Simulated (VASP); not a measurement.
A run of VASP 6.6.1 is set up as follows.

Contents of INCAR:

```
SYSTEM = Al20SiCl4
PREC = Accurate ; ENCUT = 400
EDIFF = 1E-6 ; ISMEAR = 0
SIGMA = 0.15 ; LREAL = .FALSE.
LASPH = .TRUE. ; NELM = 120
ALGO = Normal ; ISIF = 2
LWAVE = .FALSE. ; LCHARG = .FALSE.
GGA = PE ; NBANDS = 64
GGA_COMPAT = .FALSE. ; NELMDL = -8
```

The input KPOINTS:

```
regular mesh
0
G
  4 4 1
  0 0 0
```

The input POSCAR:

```
Al20SiCl4
1.0
    5.7275650000      0.0000000000      0.0000000000
    0.0000000000      5.7275650000      0.0000000000
    0.0000000000      0.0000000000     21.1000000000
Al Si Cl
20 1 4
Direct
    0.0000000000      0.0000000000      0.0473933649
    0.4999999127      0.0000000000      0.0473933649
    0.0000000000      0.4999999127      0.0473933649
    0.4999999127      0.4999999127      0.0473933649
    0.2497412077      0.2502899574      0.1429327488
    0.7493320460      0.2503517638      0.1429890047
    0.2496177695      0.7505418097      0.1429942654
    0.7494537382      0.7505444286      0.1430562559
   -0.0009855846      0.0012551582      0.2387604739
    0.4986981379      0.0011456876      0.2385700948
   -0.0008996842      0.5011855824      0.2388279621
    0.4988594630      0.5006120402      0.2385714692
    0.2493539576      0.2512912555      0.3346077251
    0.7473870659      0.2512317189      0.3344060664
    0.2494709357      0.7517725246      0.3340636019
    0.7473219422      0.7516995442      0.3338974882
   -0.0015692533     -0.0018761900      0.4289190521
    0.4988571932      0.0020740053      0.4304810427
   -0.0028472833      0.5024548827      0.4286754976
    0.4978745767      0.5028248479      0.4301909953
    0.0005454325      0.4832374665      0.6612687678
    0.0191625935      0.2842033220      0.5816396209
    0.3271290679      0.5708259967      0.6892428436
   -0.1770155380      0.7794944274      0.6397332227
   -0.1577204274      0.3059581166      0.7331472512
```

Potentials or basis: VASP PAW PBE potentials, release 64 (Al, Si, Cl).

Command:

```sh
$ cat potpaw_PBE.64/Al/POTCAR potpaw_PBE.64/Si/POTCAR potpaw_PBE.64/Cl/POTCAR > POTCAR
$ mpirun -np 1 vasp_std > vasp.out
```

Q: What does it give for the band gap on the k mesh?

A: Zero (bands 46 and 47 overlap by 0.66 eV).

Q: Estimate the largest force.

A: 0.171 eV/Å.

Forces on the atoms (eV/Å):
```
Al  -0.003 -0.013 -0.024
Al  -0.001 -0.006 -0.043
Al  -0.004  0.017 -0.008
Al   0.001  0.011 -0.031
Al  -0.001  0.000 -0.003
Al   0.000  0.000 -0.004
Al   0.000  0.000 -0.003
Al   0.000  0.000 -0.005
Al   0.000 -0.001 -0.007
Al   0.002 -0.001 -0.010
Al  -0.001  0.000 -0.006
Al   0.001  0.000 -0.008
Al   0.003 -0.002 -0.015
Al  -0.001 -0.002 -0.010
Al   0.002 -0.001 -0.011
Al  -0.001  0.000 -0.006
Al  -0.002  0.003 -0.010
Al  -0.006 -0.002 -0.004
Al   0.006 -0.002 -0.016
Al   0.003 -0.004 -0.005
Si  -0.001  0.076  0.153
Cl   0.038 -0.016  0.014
Cl  -0.100  0.008  0.079
Cl   0.024 -0.091  0.010
Cl   0.041  0.028 -0.027
```

Caveat: there is no dipole correction, which matters where the two faces differ.

The PBE single point behind this (25 atoms in its input) took 15 min of wall time on one MPI rank of virtual AMD Turin. The host was shared, so the time is rough.
